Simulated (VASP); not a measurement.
# Zn (P6_3/mmc) in VASP: a series of runs

Zn is run at these levels: LDA; tasks: single point.

Program: VASP 6.6.1. These are calculated values, not measurements. Logs are shortened: lines on timing, memory, paths and dates and some standing lists are left out, and cuts for length are marked.

### Step 1. The cell of the first run

The structure is hexagonal, space group P6_3/mmc (No. 194). Conventional cell: a = 2.567 Å, b = 2.567 Å, c = 9.537 Å, α = 90.00°, β = 90.00°, γ = 120.00°. Zn (site symmetry -3m) has 12 Zn at 2.57 to 2.81 Å within 3.4 Å. Zn (site symmetry -6m2) has 12 Zn at 2.57 to 2.81 Å within 3.4 Å.

### Step 2. Single point, LDA

INCAR reads:

```
SYSTEM = Zn
ALGO = Normal ; EDIFF = 1E-7
ENCUT = 520 ; ISIF = 2
ISMEAR = -1 ; LASPH = .TRUE.
LCHARG = .FALSE. ; LREAL = .FALSE.
LWAVE = .FALSE. ; NBANDS = 32
NELM = 60 ; PREC = Accurate
SIGMA = 0.1
```

KPOINTS reads:

```
k-points
0
G
  13 13 4
  0 0 0
```

POSCAR reads:

```
Zn
1.0
    2.5669489199      0.0000000000      0.0000000000
   -1.2834744599      2.2230429749      0.0000000000
    0.0000000000      0.0000000000      9.5369918520
Zn
4
Direct
    0.0000000000      1.0000000000      0.0000000000
    0.0000000000      0.0000000000      0.5000000000
    0.3333333333      0.6666666667      0.2500000000
    0.6666666667      0.3333333333      0.7500000000
```

Potentials or basis: VASP PAW LDA potentials, release 64 (Zn).

Launch:

```
$ cat potpaw_LDA.64/Zn/POTCAR > POTCAR
$ mpirun -np 1 vasp_std > vasp.out
```

OUTCAR:

```text
SYSTEM = Zn
   EDIFF = 1E-7
   ENCUT = 520
   ISIF = 2
   ISMEAR = -1
   LASPH = .TRUE.
   LREAL = .FALSE.
   NELM = 60
   PREC = Accurate

 ion  position               nearest neighbor table
   1  0.000  0.000  0.000-   3 2.81   4 2.81   4 2.81   3 2.81   4 2.81   3 2.81
   2  0.000  0.000  0.500-   3 2.81   4 2.81   4 2.81   3 2.81   4 2.81   3 2.81
   3  0.333  0.667  0.250-   1 2.81   2 2.81   1 2.81   2 2.81   1 2.81   2 2.81
   4  0.667  0.333  0.750-   1 2.81   2 2.81   1 2.81   2 2.81   1 2.81   2 2.81

  LATTYP: Found a hexagonal cell.
 ALAT       =     2.5669489199
 C/A-ratio  =     3.7153025438

  Lattice vectors:

 A1 = (   2.5669489199,   0.0000000000,   0.0000000000)
 A2 = (  -1.2834744599,   2.2230429749,   0.0000000000)
 A3 = (   0.0000000000,   0.0000000000,   9.5369918520)

Analysis of symmetry for initial positions (statically):
=====================================================================
 Subroutine PRICEL returns:
 Original cell was already a primitive cell.

 Routine SETGRP: Setting up the symmetry group for a
 hexagonal supercell.

 Subroutine GETGRP returns: Found 24 space group operations
 (whereof 12 operations were pure point group operations)
 out of a pool of 24 trial point group operations.

The static configuration has the point symmetry D_3d.
 The point group associated with its full space group is D_6h.

Analysis of symmetry for dynamics (positions and initial velocities):
=====================================================================
 Subroutine PRICEL returns:
 Original cell was already a primitive cell.

 Routine SETGRP: Setting up the symmetry group for a
 hexagonal supercell.

 Subroutine GETGRP returns: Found 24 space group operations
 (whereof 12 operations were pure point group operations)
 out of a pool of 24 trial point group operations.

The dynamic configuration has the point symmetry D_3d.
 The point group associated with its full space group is D_6h.

 Subroutine INISYM returns: Found 24 space group operations
 (whereof 12 operations are pure point group operations),
 and found     1 'primitive' translations

----------------------------------------------------------------------------------------

                                     Primitive cell

  volume of cell :      54.4223

  direct lattice vectors                    reciprocal lattice vectors
     2.566948920  0.000000000  0.000000000     0.389567549  0.224916929  0.000000000
    -1.283474460  2.223042975  0.000000000     0.000000000  0.449833859  0.000000000
     0.000000000  0.000000000  9.536991852     0.000000000  0.000000000  0.104854866

  length of vectors
     2.566948920  2.566948920  9.536991852     0.449833859  0.449833859  0.104854866

  position of ions in fractional coordinates (direct lattice)
     0.000000000  0.000000000  0.000000000
     0.000000000  0.000000000  0.500000000
     0.333333333  0.666666667  0.250000000
     0.666666667  0.333333333  0.750000000

  ion indices of the primitive-cell ions
   primitive index   ion index
                 1           1
                 2           2
                 3           3
                 4           4

----------------------------------------------------------------------------------------

 KPOINTS: k-points

Automatic generation of k-mesh.
 Grid dimensions read from file:
 generate k-points for:   13   13    4

 Generating k-lattice:

  Cartesian coordinates                     Fractional coordinates (reciprocal lattice)
     0.029966735  0.017301302  0.000000000     0.076923077  0.000000000  0.000000000
     0.000000000  0.034602605  0.000000000     0.000000000  0.076923077  0.000000000
     0.000000000  0.000000000  0.026213716     0.000000000  0.000000000  0.250000000

  Length of vectors
     0.034602605  0.034602605  0.026213716

  Shift w.r.t. Gamma in fractional coordinates (k-lattice)
     0.000000000  0.000000000  0.000000000

 Subroutine IBZKPT returns following result:
 ===========================================

 Found     63 irreducible k-points:

 Following reciprocal coordinates:
            Coordinates               Weight
  0.000000  0.000000  0.000000      1.000000
  0.076923  0.000000  0.000000      6.000000
  0.153846  0.000000  0.000000      6.000000
  0.230769  0.000000  0.000000      6.000000
  0.307692  0.000000  0.000000      6.000000
  0.384615 -0.000000  0.000000      6.000000
[... 16 lines left out ...]
  0.076923  0.000000  0.250000     12.000000
  0.153846  0.000000  0.250000     12.000000
 [... further k-points ...]
   k-points           NKPTS =     63   k-points in BZ     NKDIM =     63   number of bands    NBANDS=     32
   number of dos      NEDOS =    301   number of ions     NIONS =      4
   total plane-waves  NPLWV =  28800
   dimension x,y,z NGX =    20 NGY =   20 NGZ =   72
   dimension x,y,z NGXF=    40 NGYF=   40 NGZF=  144
   ions per type =               4
[... 46 lines left out ...]
 maximum number of plane-waves:      1488
 NGX is ok and might be reduce to    20

 number of electron      48.0000044 magnetization

 Free energy of the ion-electron system (eV)
  ---------------------------------------------------
  ext. energy  EPLUGINS =         0.00000000
  ---------------------------------------------------
  free energy    TOTEN  =        -7.50189191 eV

  energy without entropy =       -7.48077055  energy(sigma->0) =       -7.49133123

 E-fermi :   3.6642     XC(G=0): -12.4899

 val. band max:        3.6256617152   @ k =   0.2308   0.0000   0.2500
 cond. band min:       3.6804576537   @ k =   0.3846  -0.0000   0.0000
 fundamental gap:      0.0547959385
 Fermi energy:         3.6641700414

 k-point     1 :       0.0000    0.0000    0.0000
  band No.  band energies     occupation
      1      -7.5992      2.00000
      2      -6.1955      2.00000
      3      -6.1911      2.00000
      4      -5.4981      2.00000
      5      -4.6287      2.00000
      6      -4.3735      2.00000
[... 24 lines left out ...]
     31      22.6440      0.00000
     32      23.4686      0.00000

 k-point     2 :       0.0769    0.0000    0.0000
  band No.  band energies     occupation
      1      -7.4098      2.00000
      2      -6.0312      2.00000
      3      -6.0269      2.00000
      4      -5.4073      2.00000
      5      -4.6022      2.00000
      6      -4.4383      2.00000
[... 24 lines left out ...]
     31      21.0737      0.00000
     32      21.1809      0.00000

 k-point     3 :       0.1538    0.0000    0.0000
  band No.  band energies     occupation
      1      -6.8574      2.00000
      2      -5.5918      2.00000
      3      -5.5880      2.00000
      4      -5.1818      2.00000
      5      -4.5725      2.00000
      6      -4.5409      2.00000
[... 24 lines left out ...]
     31      19.0254      0.00000
     32      19.0978      0.00000

 k-point     4 :       0.2308    0.0000    0.0000
  band No.  band energies     occupation
      1      -6.0314      2.00000
      2      -5.1689      2.00000
      3      -5.1643      2.00000
      4      -4.9875      2.00000
      5      -4.6737      2.00000
      6      -4.6535      2.00000
[... 24 lines left out ...]
     31      17.3403      0.00000
     32      18.1022      0.00000

 k-point     5 :       0.3077    0.0000    0.0000
  band No.  band energies     occupation
      1      -5.3522      2.00000
      2      -5.1257      2.00000
      3      -5.1140      2.00000
      4      -4.9950      2.00000
      5      -4.7938      2.00000
      6      -4.7267      2.00000
[... 584 lines left out ...]
     31       9.5048      0.00000
     32      10.6760      0.00000

 k-point    22 :       0.0000    0.0000    0.2500
  band No.  band energies     occupation
      1      -7.4968      2.00000
      2      -6.7318      2.00000
      3      -5.7741      2.00000
      4      -5.5130      2.00000
      5      -4.6282      2.00000
      6      -4.5626      2.00000
[... 24 lines left out ...]
     31      23.2693      0.00000
     32      23.2693      0.00000

 k-point    23 :       0.0769    0.0000    0.2500
  band No.  band energies     occupation
      1      -7.3082      2.00000
      2      -6.5526      2.00000
      3      -5.6390      2.00000
      4      -5.4183      2.00000
      5      -4.6051      2.00000
      6      -4.5699      2.00000
[... 24 lines left out ...]
     31      21.0916      0.00000
     32      21.9559      0.00000

 k-point    24 :       0.1538    0.0000    0.2500
  band No.  band energies     occupation
      1      -6.7599      2.00000
      2      -6.0492      2.00000
      3      -5.2977      2.00000
      4      -5.1834      2.00000
      5      -4.5967      2.00000
      6      -4.5600      2.00000
[... 24 lines left out ...]
     31      18.3262      0.00000
     32      19.1428      0.00000

 [... further k-points ...]

------------------------ aborting loop because EDIFF is reached ----------------------------------------

  FORCE on cell =-STRESS in cart. coord.  units (eV):
  Direction    XX          YY          ZZ          XY          YZ          ZX
  --------------------------------------------------------------------------------------
  -------------------------------------------------------------------------------------
  Total        0.2731971      0.2731971      0.1546776      0.0000000      0.0000000      0.0000000
  in kB        8.0428525      8.0428525      4.5536694      0.0000000      0.0000000      0.0000000
  external PRESSURE =       6.8797915 kB  Pullay stress =       0.0000000 kB

 VOLUME and BASIS-vectors are now :
 -----------------------------------------------------------------------------
  energy-cutoff  :      520.00
  volume of cell :       54.42
      direct lattice vectors                 reciprocal lattice vectors
     2.566948920  0.000000000  0.000000000     0.389567549  0.224916929  0.000000000
    -1.283474460  2.223042975  0.000000000     0.000000000  0.449833859  0.000000000
     0.000000000  0.000000000  9.536991852     0.000000000  0.000000000  0.104854866

 POSITION                                       TOTAL-FORCE (eV/Angst)
 -----------------------------------------------------------------------------------
      0.00000      0.00000      0.00000         0.000000      0.000000     -0.000000
      0.00000      0.00000      4.76850        -0.000000      0.000000     -0.000000
     -0.00000      1.48203      2.38425        -0.000000     -0.000000      0.000000
      1.28347      0.74101      7.15274         0.000000      0.000000     -0.000000
 -----------------------------------------------------------------------------------
    total drift:                                0.000000     -0.000000      0.000000

  FREE ENERGIE OF THE ION-ELECTRON SYSTEM (eV)
  ---------------------------------------------------
  free  energy   TOTEN  =        -7.5018919130 eV

  energy  without entropy=       -7.4807705484  energy(sigma->0) =       -7.49133123
```

Run time: 82 s. Hardware: 1 thread of Intel Xeon Platinum 8259CL at 2.50GHz (Skylake/Cascade Lake), shared host; peak memory 0.2 GiB.

What came out:

```yaml
Free_energy: -7.5019 eV
Pressure: 0.7 GPa
Band_gap_on_the_k_mesh: zero (bands 24 and 25 overlap by 4.16 eV)
```

Stress tensor (GPa, compression positive):
```
0.80 0.00 0.00
0.00 0.80 0.00
0.00 0.00 0.46
```

Levels at points of the mesh, in eV from the Fermi level:
| k point | band 22 | band 23 | band 24 | band 25 | band 26 | band 27 |
| --- | --- | --- | --- | --- | --- | --- |
| (0.00, 0.00, 0.00) | -7.27 | -7.27 | -4.13 | -2.94 | 4.99 | 4.99 |
| (0.00, 0.00, 0.50) | -7.31 | -6.53 | -6.53 | 0.39 | 0.39 | 10.24 |

### Step 3. Single point, LDA (11.97 Å³/atom)

This run uses another cell than the first one, of 11.97 Å³/atom.

INCAR reads:

```
SYSTEM = Zn
PREC     = Accurate       ! precision mode
ENCUT    = 520            ! plane-wave cutoff, eV
EDIFF    = 1E-6           ! SCF threshold, eV
ISMEAR   = -1             ! smearing method
SIGMA    = 0.1            ! smearing width, eV
LREAL    = .False.        ! projectors in reciprocal space
LASPH    = .True.         ! aspherical terms in the spheres
NELM     = 100            ! most SCF steps
ALGO     = Normal         ! electronic algorithm
ISIF     = 2              ! what is computed and relaxed
LWAVE    = .False.        ! write WAVECAR
LCHARG   = .True.         ! write CHGCAR
LELF     = .True.         ! ELF
LVHAR    = .True.       
NBANDS   = 32             ! bands
```

KPOINTS reads:

```
Automatic mesh
0
Gamma
  16 16 4
  0 0 0
```

POSCAR reads:

```
Zn
1.0
    2.4598660054      0.0000000000      0.0000000000
   -1.2299330027      2.1303064506      0.0000000000
    0.0000000000      0.0000000000      9.1391464272
Zn
4
Direct
    0.0000000000      1.0000000000      0.0000000000
    0.0000000000      0.0000000000      0.5000000000
    0.3333333333      0.6666666667      0.2500000000
    0.6666666667      0.3333333333      0.7500000000
```

Potentials or basis: VASP PAW LDA potentials, release 64 (Zn).

Launch:

```
$ cat potpaw_LDA.64/Zn/POTCAR > POTCAR
$ mpirun -np 1 vasp_std > vasp.out
```

It took 96 s on 1 thread of Intel Xeon Platinum 8259CL at 2.50GHz (Skylake/Cascade Lake), shared host; peak memory 0.21 GiB.

Results (log left out):

```
Free energy            : -7.1303 eV
Pressure               : 19.5 GPa
Band gap on the k mesh : zero (bands 24 and 25 overlap by 4.40 eV)
```

Stress tensor (GPa, compression positive):
```
22.25  0.00  0.00
 0.00 22.25  0.00
 0.00  0.00 14.12
```

Levels at points of the mesh, in eV from the Fermi level:
```csv
k point,band 20,band 21,band 22,band 23,band 24,band 25,band 26,band 27,band 28,band 29
"(0.00, 0.00, 0.00)",-7.74,-7.74,-7.58,-7.58,-4.93,-2.84,5.41,5.41,15.80,20.03
"(0.50, 0.00, 0.00)",-7.30,-3.63,-2.83,-2.64,-2.03,0.45,0.56,3.85,4.40,5.13
"(0.00, 0.00, 0.50)",-7.63,-7.63,-7.63,-7.19,-7.19,0.46,0.46,11.08,11.08,21.18
"(0.50, 0.00, 0.50)",-7.31,-3.35,-3.35,-2.25,-2.25,1.04,1.04,2.60,2.60,7.68
```

Caveat: the stress differs along the axes, from 14 to 22 GPa.

### Step 4. Single point, LDA (12.52 Å³/atom)

This run uses another cell than the first one, of 12.52 Å³/atom.

INCAR reads:

```
PREC = Accurate
ENCUT = 520
EDIFF = 1E-6
ISMEAR = -1
SIGMA = 0.1
LREAL = F
LASPH = T
NELM = 80
ALGO = Normal
ISIF = 2
LWAVE = F
LCHARG = F
GGA = CA
NBANDS = 32
```

KPOINTS reads:

```
Automatic mesh
0
Gamma
  16 16 4
```

POSCAR reads:

```
Zn
1.0
    2.4965858370      0.0000000000      0.0000000000
   -1.2482929185      2.1621067576      0.0000000000
    0.0000000000      0.0000000000      9.2755717110
Zn
4
Direct
    0.0000000000      1.0000000000      0.0000000000
    0.0000000000      0.0000000000      0.5000000000
    0.3333333333      0.6666666667      0.2500000000
    0.6666666667      0.3333333333      0.7500000000
```

Launch:

```
$ cat potpaw_LDA.64/Zn/POTCAR > POTCAR
$ mpirun -np 1 vasp_std > vasp.out
```

It took 1.8 min on 1 thread of Intel Xeon Platinum 8259CL at 2.50GHz (Skylake/Cascade Lake), shared host; peak memory 0.22 GiB.

Results (log left out):

* Free energy: -7.3403 eV
* Pressure: 11.7 GPa
* Band gap on the k mesh: zero (bands 24 and 25 overlap by 4.40 eV)

Stress tensor (GPa, compression positive):
```
13.41  0.00  0.00
 0.00 13.41  0.00
 0.00  0.00  8.22
```

Levels at points of the mesh, in eV from the Fermi level:
```csv
k point,band 22,band 23,band 24,band 25,band 26,band 27
"(0.00, 0.00, 0.00)",-7.50,-7.50,-4.67,-2.91,5.23,5.23
"(0.50, 0.00, 0.00)",-2.75,-2.48,-1.96,0.32,0.43,3.65
"(0.00, 0.00, 0.50)",-7.54,-6.98,-6.98,0.40,0.40,10.75
"(0.50, 0.00, 0.50)",-3.20,-2.19,-2.19,0.95,0.95,2.43
```

Caveat: the stress differs along the axes, from 8 to 13 GPa.

### Step 5. Single point, LDA (13.06 Å³/atom)

This run uses another cell than the first one, of 13.06 Å³/atom.

INCAR reads:

```
SYSTEM = Zn
ALGO = Normal
EDIFF = 1E-6
ENCUT = 520
ISIF = 2
ISMEAR = -1
LASPH = .TRUE.
LCHARG = .TRUE.
LELF = .TRUE.
LREAL = .FALSE.
LVHAR = .TRUE.
LWAVE = .FALSE.
NBANDS = 32
NELM = 100
PREC = Accurate
SIGMA = 0.1
```

KPOINTS reads:

```
k-points
0
G
  16 16 4
  0 0 0
```

POSCAR reads:

```
Zn
1.0
    2.5322561682      0.0000000000      0.0000000000
   -1.2661280841      2.1929981706      0.0000000000
    0.0000000000      0.0000000000      9.4080977833
Zn
4
Direct
    0.0000000000      1.0000000000      0.0000000000
    0.0000000000      0.0000000000      0.5000000000
    0.3333333333      0.6666666667      0.2500000000
    0.6666666667      0.3333333333      0.7500000000
```

Launch:

```
$ cat potpaw_LDA.64/Zn/POTCAR > POTCAR
$ mpirun -np 1 vasp_std > vasp.out
```

Wall time 1.9 min (1 thread of Intel Xeon Platinum 8259CL at 2.50GHz (Skylake/Cascade Lake), shared host); peak memory 0.22 GiB.

It converged, with:

* Free energy: -7.4556 eV
* Pressure: 5.5 GPa
* Band gap on the k mesh: zero (bands 24 and 25 overlap by 4.40 eV)

Stress tensor (GPa, compression positive):
```
6.46 0.00 0.00
0.00 6.46 0.00
0.00 0.00 3.58
```

Levels at points of the mesh, in eV from the Fermi level:
| k point | band 20 | band 21 | band 22 | band 23 | band 24 | band 25 | band 26 | band 27 | band 28 | band 29 |
| --- | --- | --- | --- | --- | --- | --- | --- | --- | --- | --- |
| (0.00, 0.00, 0.00) | -7.56 | -7.56 | -7.42 | -7.42 | -4.43 | -2.97 | 5.06 | 5.06 | 14.93 | 18.97 |
| (0.50, 0.00, 0.00) | -7.18 | -3.30 | -2.68 | -2.34 | -1.89 | 0.21 | 0.31 | 3.47 | 4.24 | 4.55 |
| (0.00, 0.00, 0.50) | -7.46 | -7.46 | -7.46 | -6.79 | -6.79 | 0.35 | 0.35 | 10.44 | 10.44 | 19.82 |
| (0.50, 0.00, 0.50) | -7.18 | -3.06 | -3.06 | -2.13 | -2.13 | 0.86 | 0.86 | 2.27 | 2.27 | 7.24 |

Caveat: the cell stands under pressure.

### Step 6. Overview

```tsv
cell	k mesh	gap on the mesh (eV)	pressure (GPa)
a = 2.567, b = 2.567, c = 9.537 Å, angles 90.0, 90.0, 120.0°, 4 atoms	13 × 13 × 4	none	0.7
a = 2.460, b = 2.460, c = 9.139 Å, angles 90.0, 90.0, 120.0°, 4 atoms	16 × 16 × 4	none	19.5
a = 2.497, b = 2.497, c = 9.276 Å, angles 90.0, 90.0, 120.0°, 4 atoms	16 × 16 × 4	none	11.7
a = 2.532, b = 2.532, c = 9.408 Å, angles 90.0, 90.0, 120.0°, 4 atoms	16 × 16 × 4	none	5.5
```

Alike in all rows: task single point; level LDA; potentials or basis VASP PAW LDA potentials, release 64 (Zn); no spin polarisation; cutoff (eV) 520; smearing fermi-dirac 0.1 eV.

Caveats: the stress differs along the axes, from 14 to 22 GPa (at least some runs); the stress differs along the axes, from 8 to 13 GPa (at least some runs); the cell stands under pressure (at least some runs).

Absolute energies hang on the potentials; compare differences alone.

The gap in the log of VASP goes by the Fermi energy; the results here count the filled bands.